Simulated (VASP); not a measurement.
# HfH3 (I4/mmm) in VASP: single point with LDA

Aim: the single point of HfH3 with LDA.

Program: VASP 6.6.1. These are calculated values, not measurements. Logs are shortened: lines on timing, memory, paths and dates and some standing lists are left out, and cuts for length are marked.

**1. The cell of the first run**

Symmetry: I4/mmm, No. 139, tetragonal system. Conventional cell: a = 3.053 Å, b = 3.053 Å, c = 6.068 Å, α = 90.00°, β = 90.00°, γ = 90.00°. Hf (site symmetry 4/mmm) has 12 H at 2.15 to 2.16 Å within 2.8 Å. H (site symmetry -4m2) has 4 Hf at 2.15 Å and 8 H at 2.15 to 2.16 Å within 2.8 Å. Within 2.8 Å of H (site symmetry 4/mmm) lie 8 H at 2.15 Å and 4 Hf at 2.16 Å.

**2. Single point, LDA**

INCAR

```
PREC = Accurate
ENCUT = 500
EDIFF = 1E-6
ISMEAR = 1
SIGMA = 0.1
LREAL = False
LASPH = True
NELM = 120
ALGO = Normal
ISIF = 2
LWAVE = False
LCHARG = False
NBANDS = 14
GGA_COMPAT = False
```

KPOINTS

```
Automatic mesh
0
Gamma
  11 11 11
```

POSCAR

```
HfH3
1.0
   -1.5265120000      1.5265120000      3.0340320000
    1.5265120000     -1.5265120000      3.0340320000
    1.5265120000      1.5265120000     -3.0340320000
Hf H
1 3
Direct
    0.0000000000      0.0000000000      0.0000000000
    0.7500000000      0.2500000000      0.5000000000
    0.2500000000      0.7500000000      0.5000000000
    0.5000000000      0.5000000000      0.0000000000
```

Potentials or basis: VASP PAW LDA potentials, release 64 (Hf_pv, H).

On the command line:

```bash
> cat potpaw_LDA.64/Hf_pv/POTCAR potpaw_LDA.64/H/POTCAR > POTCAR
> mpirun -np 1 vasp_std > vasp.out
```

OUTCAR:

```text
PREC = Accurate
   ENCUT = 500
   EDIFF = 1E-6
   ISMEAR = 1
   LREAL = False
   LASPH = True
   NELM = 120
   ISIF = 2

 ion  position               nearest neighbor table
   1  0.000  0.000  0.000-   2 2.15   3 2.15   2 2.15   3 2.15   2 2.15   3 2.15   2 2.15   3 2.15
                             4 2.16   4 2.16   4 2.16   4 2.16
   2  0.750  0.250  0.500-   1 2.15   1 2.15   1 2.15   1 2.15
   3  0.250  0.750  0.500-   1 2.15   1 2.15   1 2.15   1 2.15
   4  0.500  0.500  0.000-   1 2.16   1 2.16   1 2.16   1 2.16

  LATTYP: Found a body centered tetragonal cell.
 ALAT       =     3.0530240000
 C/A-ratio  =     1.9875585649

  Lattice vectors:

 A1 = (  -1.5265120000,   1.5265120000,   3.0340320000)
 A2 = (   1.5265120000,  -1.5265120000,   3.0340320000)
 A3 = (   1.5265120000,   1.5265120000,  -3.0340320000)

Analysis of symmetry for initial positions (statically):
=====================================================================
 Subroutine PRICEL returns:
 Original cell was already a primitive cell.

 Routine SETGRP: Setting up the symmetry group for a
 body centered tetragonal supercell.

 Subroutine GETGRP returns: Found 16 space group operations
 (whereof 16 operations were pure point group operations)
 out of a pool of 16 trial point group operations.

The static configuration has the point symmetry D_4h.

Analysis of symmetry for dynamics (positions and initial velocities):
=====================================================================
 Subroutine PRICEL returns:
 Original cell was already a primitive cell.

 Routine SETGRP: Setting up the symmetry group for a
 body centered tetragonal supercell.

 Subroutine GETGRP returns: Found 16 space group operations
 (whereof 16 operations were pure point group operations)
 out of a pool of 16 trial point group operations.

The dynamic configuration has the point symmetry D_4h.

 Subroutine INISYM returns: Found 16 space group operations
 (whereof 16 operations are pure point group operations),
 and found     1 'primitive' translations

----------------------------------------------------------------------------------------

                                     Primitive cell

  volume of cell :      28.2801

  direct lattice vectors                    reciprocal lattice vectors
    -1.526512000  1.526512000  3.034032000     0.000000000  0.327544101  0.164797207
     1.526512000 -1.526512000  3.034032000     0.327544101  0.000000000  0.164797207
     1.526512000  1.526512000 -3.034032000     0.327544101  0.327544101  0.000000000

  length of vectors
     3.723684727  3.723684727  3.723684727     0.366665048  0.366665048  0.463217309

  position of ions in fractional coordinates (direct lattice)
     0.000000000  0.000000000  0.000000000
     0.750000000  0.250000000  0.500000000
     0.250000000  0.750000000  0.500000000
     0.500000000  0.500000000  0.000000000

  ion indices of the primitive-cell ions
   primitive index   ion index
                 1           1
                 2           2
                 3           3
                 4           4

----------------------------------------------------------------------------------------

 KPOINTS: Automatic mesh

Automatic generation of k-mesh.
 Grid dimensions read from file:
 generate k-points for:   11   11   11

 Generating k-lattice:

  Cartesian coordinates                     Fractional coordinates (reciprocal lattice)
     0.000000000  0.029776736  0.014981564     0.090909091  0.000000000  0.000000000
     0.029776736  0.000000000  0.014981564     0.000000000  0.090909091  0.000000000
     0.029776736  0.029776736  0.000000000     0.000000000  0.000000000  0.090909091

  Length of vectors
     0.033333186  0.033333186  0.042110664

  Shift w.r.t. Gamma in fractional coordinates (k-lattice)
     0.000000000  0.000000000  0.000000000

 Subroutine IBZKPT returns following result:
 ===========================================

 Found    126 irreducible k-points:

 Following reciprocal coordinates:
            Coordinates               Weight
  0.000000  0.000000  0.000000      1.000000
  0.090909  0.000000  0.000000      8.000000
  0.181818  0.000000 -0.000000      8.000000
  0.272727  0.000000 -0.000000      8.000000
  0.363636  0.000000 -0.000000      8.000000
  0.454545  0.000000 -0.000000      8.000000
[... 16 lines left out ...]
 -0.272727  0.181818  0.000000     16.000000
 -0.181818  0.181818  0.000000      4.000000
 [... further k-points ...]
   k-points           NKPTS =    126   k-points in BZ     NKDIM =    126   number of bands    NBANDS=     14
   number of dos      NEDOS =    301   number of ions     NIONS =      4
   total plane-waves  NPLWV =  21952
   dimension x,y,z NGX =    28 NGY =   28 NGZ =   28
   dimension x,y,z NGXF=    56 NGYF=   56 NGZF=   56
   ions per type =               1   3
   NGX,Y,Z   is equivalent  to a cutoff of  12.50, 12.50, 12.50 a.u.
   NGXF,Y,Z  is equivalent  to a cutoff of  25.00, 25.00, 25.00 a.u.
 SYSTEM =  unknown system
   PREC   = accura    normal or accurate (medium, high low for compatibility)
   ISTART =      0    job   : 0-new  1-cont  2-samecut
   ICHARG =      2    charge: 1-file 2-atom 10-const
   ISPIN  =      1    spin polarized calculation?
   LNONCOLLINEAR =      F non collinear calculations
   LSORBIT =      F    spin-orbit coupling
   LASPH  =      T    aspherical Exc in radial PAW
   ENCUT  =  500.0 eV  36.75 Ry    6.06 a.u.   6.79  6.79  6.79*2*pi/ulx,y,z
   NELM   =    120;   NELMIN=  2; NELMDL= -5     # of ELM steps
   EDIFF  = 0.1E-05   stopping-criterion for ELM
   LREAL  =      F    real-space projection
   EDIFFG = 0.1E-04   stopping-criterion for IOM
   NSW    =      0    number of steps for IOM
   IBRION =     -1    ionic relax: 0-MD 1-quasi-New 2-CG
   NFREE  =      0    steps in history (QN), initial steepest desc. (CG)
   ISIF   =      2    stress and relaxation
   ISYM   =      2    0-nonsym 1-usesym 2-fastsym
   POTIM  = 0.5000    time-step for ionic-motion
   TEBEG  =    0.0;   TEEND  =   0.0 temperature during run
   PSTRESS=    0.0 pullay stress
   NELECT =      13.0000    total number of electrons
   NUPDOWN=      -1.0000    fix difference up-down
   EMIN   =  10.00;   EMAX   =-10.00  energy-range for DOS
   EFERMI =   0.00;   METHOD = LEGACY
   ISMEAR =     1;   SIGMA  =   0.10  broadening in eV -4-tet -1-fermi 0-gaus
   EFERMI_NEDOS =   21; number of points for ismear=-14 and -15
   IALGO  =     38    algorithm
   IMIX   =      4    mixing-type and parameters
     AMIX     =   0.40;   BMIX     =  1.00
     AMIX_MAG =   1.60;   BMIX_MAG =  1.00
  volume/ion in A,a.u.               =       7.07        47.71
  Fermi-wavevector in a.u.,A,eV,Ry     =   1.263463  2.387598 21.719496  1.596338
  Thomas-Fermi vector in A             =   2.396818
   LORBIT       =      0    0 simple, 1 ext, 2 COOP (PROOUT), +10 PAW based schemes
   GGA     = CA    functional components
   LHFCALC =     F    Hartree Fock is set to
   AEXX    =    0.0000 exact exchange contribution
   IVDW    =     0    specifies the selected vdW correction
   LEPSILON=     F    determine dielectric tensor
   LRPA    =     F    only Hartree local field effects (RPA)
 non-spin polarized calculation
 Methfessel and Paxton  Order N= 1 SIGMA  =   0.10
  energy-cutoff  :      500.00
  volume of cell :       28.28
 maximum number of plane-waves:       735
   NGX = 13   NGY = 13   NGZ = 13

 number of electron      12.9999999 magnetization

 Free energy of the ion-electron system (eV)
  ---------------------------------------------------
  ext. energy  EPLUGINS =         0.00000000
  ---------------------------------------------------
  free energy    TOTEN  =       -22.49489240 eV

  energy without entropy =      -22.49487470  energy(sigma->0) =      -22.49488650

 E-fermi :   5.7520     XC(G=0): -11.7499

 val. band max:        5.7516271171   @ k =  -0.1818  -0.1818   0.0909
 cond. band min:       5.7729210267   @ k =  -0.3636   0.1818   0.0909
 fundamental gap:      0.0212939096
 Fermi energy:         5.7520308248

 k-point     1 :       0.0000    0.0000    0.0000
  band No.  band energies     occupation
      1     -25.8570      2.00000
      2     -25.4383      2.00000
      3     -25.4383      2.00000
      4      -6.6078      2.00000
      5       1.8827      2.00000
      6       3.6620      2.00000
      7       5.1770      2.00000
      8       6.4461     -0.00000
      9       6.4461     -0.00000
     10       9.7607      0.00000
     11      12.2324      0.00000
     12      12.3741      0.00000
     13      16.7144      0.00000
     14      18.0640      0.00000

 k-point     2 :       0.0909    0.0000    0.0000
  band No.  band energies     occupation
      1     -25.8617      2.00000
      2     -25.4970      2.00000
      3     -25.4350      2.00000
      4      -6.3819      2.00000
      5       1.9427      2.00000
      6       3.3889      2.00000
      7       4.4528      2.00000
      8       6.5574     -0.00000
      9       7.5567     -0.00000
     10       9.3900      0.00000
     11      11.5724      0.00000
     12      12.9683      0.00000
     13      16.7093      0.00000
     14      18.0909      0.00000

 k-point     3 :       0.1818    0.0000   -0.0000
  band No.  band energies     occupation
      1     -25.8764      2.00000
      2     -25.6489      2.00000
      3     -25.4261      2.00000
      4      -5.7399      2.00000
      5       1.8317      2.00000
      6       2.4940      2.00000
      7       4.5113      2.00000
      8       6.8474     -0.00000
      9       8.6107      0.00000
     10       8.8964      0.00000
     11      10.5251      0.00000
     12      14.3628      0.00000
     13      16.2567      0.00000
     14      16.7513      0.00000

 k-point     4 :       0.2727    0.0000   -0.0000
  band No.  band energies     occupation
      1     -25.9208      2.00000
      2     -25.8157      2.00000
      3     -25.4144      2.00000
      4      -4.7836      2.00000
      5       0.7684      2.00000
      6       2.6383      2.00000
      7       4.7069      2.00000
      8       7.0401     -0.00000
      9       8.0745      0.00000
     10       9.1535      0.00000
     11      10.6983      0.00000
     12      14.0682      0.00000
     13      16.7035      0.00000
     14      16.7434      0.00000

 k-point     5 :       0.3636    0.0000   -0.0000
  band No.  band energies     occupation
      1     -26.0527      2.00000
      2     -25.8713      2.00000
      3     -25.4036      2.00000
      4      -3.6810      2.00000
      5      -0.2275      2.00000
      6       3.0242      2.00000
      7       4.4648      2.00000
      8       6.7150     -0.00000
      9       8.3056      0.00000
     10       8.8166      0.00000
     11      11.3389      0.00000
[... 276 lines left out ...]
 k-point    22 :      -0.3636    0.1818    0.0000
  band No.  band energies     occupation
      1     -26.0014      2.00000
      2     -25.8521      2.00000
      3     -25.5929      2.00000
      4      -3.4848      2.00000
      5      -0.1483      2.00000
      6       2.1977      2.00000
      7       4.8477      2.00000
      8       6.8159     -0.00000
      9       7.2941     -0.00000
     10      10.6951      0.00000
     11      12.3043      0.00000
     12      13.5479      0.00000
     13      16.0856      0.00000
     14      16.7449      0.00000

 k-point    23 :      -0.2727    0.1818    0.0000
  band No.  band energies     occupation
      1     -25.8576      2.00000
      2     -25.8169      2.00000
      3     -25.6057      2.00000
      4      -4.4781      2.00000
      5       0.7507      2.00000
      6       2.5862      2.00000
      7       5.0697      2.00000
      8       5.9595     -0.01246
      9       6.4411     -0.00000
     10      11.4488      0.00000
     11      11.9715      0.00000
     12      14.5767      0.00000
     13      16.6428      0.00000
     14      16.9359      0.00000

 k-point    24 :      -0.1818    0.1818    0.0000
  band No.  band energies     occupation
      1     -25.8478      2.00000
      2     -25.6575      2.00000
      3     -25.6015      2.00000
      4      -5.2527      2.00000
      5       1.6524      2.00000
      6       2.6665      2.00000
      7       4.8068      2.00000
      8       5.7019      1.74167
      9       6.5915     -0.00000
     10      10.9335      0.00000
     11      11.6514      0.00000
     12      15.4763      0.00000
     13      16.3324      0.00000
     14      16.6975      0.00000

 [... further k-points ...]
[... 5 lines left out ...]
  --------------------------------------------------------------------------------------
  -------------------------------------------------------------------------------------
  Total       -1.2206206     -1.2206206     -1.7847172      0.0000000     -0.0000000      0.0000000
  in kB      -69.1529465    -69.1529465   -101.1112294      0.0000000     -0.0000000      0.0000000
  external PRESSURE =     -79.8057074 kB  Pullay stress =       0.0000000 kB

 VOLUME and BASIS-vectors are now :
 -----------------------------------------------------------------------------
  energy-cutoff  :      500.00
  volume of cell :       28.28
      direct lattice vectors                 reciprocal lattice vectors
    -1.526512000  1.526512000  3.034032000     0.000000000  0.327544101  0.164797207
     1.526512000 -1.526512000  3.034032000     0.327544101  0.000000000  0.164797207
     1.526512000  1.526512000 -3.034032000     0.327544101  0.327544101  0.000000000

 POSITION                                       TOTAL-FORCE (eV/Angst)
 -----------------------------------------------------------------------------------
      0.00000      0.00000      0.00000         0.000000      0.000000     -0.000000
      0.00000      1.52651      1.51702         0.000000     -0.000000      0.000000
      1.52651      0.00000      1.51702        -0.000000      0.000000     -0.000000
      0.00000      0.00000      3.03403         0.000000      0.000000     -0.000000
 -----------------------------------------------------------------------------------
    total drift:                                0.000000     -0.000000     -0.000000

  FREE ENERGIE OF THE ION-ELECTRON SYSTEM (eV)
  ---------------------------------------------------
  free  energy   TOTEN  =       -22.4948924023 eV

  energy  without entropy=      -22.4948747007  energy(sigma->0) =      -22.49488650
```

It took 35 s on 1 thread of Intel Xeon (Emerald Rapids), shared host; peak memory 0.17 GiB.

What came out:

```yaml
Free_energy: -22.4949 eV
Pressure: -8.0 GPa
Band_gap_on_the_k_mesh: zero (an odd number of electrons rules out a gap without spin polarisation)
```

Caveat: the cell stands under tension; spin-orbit coupling is left out, which moves the levels of the heavy elements; an odd number of electrons without spin polarisation forces a metal; a magnetic or distorted state may lie lower.

The gap in the log of VASP goes by the Fermi energy; the results here count the filled bands.